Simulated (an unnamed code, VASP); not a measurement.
## Si3Ge: VASP beside the unnamed code

```xyz
4
Lattice="4.0390 0.0000 0.0000 0.0000 4.0390 0.0000 0.0000 0.0000 5.6964" Properties=species:S:1:pos:R:3 pbc="T T T"
Si    2.0195    0.0000    4.3014
Si    2.0195    2.0195    0.0000
Si    0.0000    2.0195    1.3950
Ge    0.0000    0.0000    2.8482
```

Change from the starting cell: hydrostatic strain +3.9%.

Alike in both runs: task single point; functional HSE06; k mesh 4 × 4 × 4; no spin polarisation.

|  | VASP | unnamed code |
| --- | --- | --- |
| version | VASP 6.6.1 | unnamed code |
| potentials or method | VASP PAW PBE potentials, release 64 (Si, Ge_d) | plane waves, PAW |
| plane-wave cutoff (eV) | 520 | 420 |
| occupations | gaussian, width 0.01 eV | fixed |
| valence electrons in the cell | 26 | 26 |

```csv
,VASP,unnamed code,unnamed code less VASP
gap on the k mesh at the Fermi level (eV),1.14,1.13,-0.011
pressure (GPa),-8.3,-8.1,+0.20
"traceless stress, the component that is largest in VASP (GPa)",-0.54,-0.55,-0.008
rms of the force components (eV/Å),0.012,0.010,-0.0028
```

Atom by atom the forces differ by 0.003 eV/Å (rms over components). The unnamed code's warnings: stress exchange threshold loose, stress scf threshold loose.
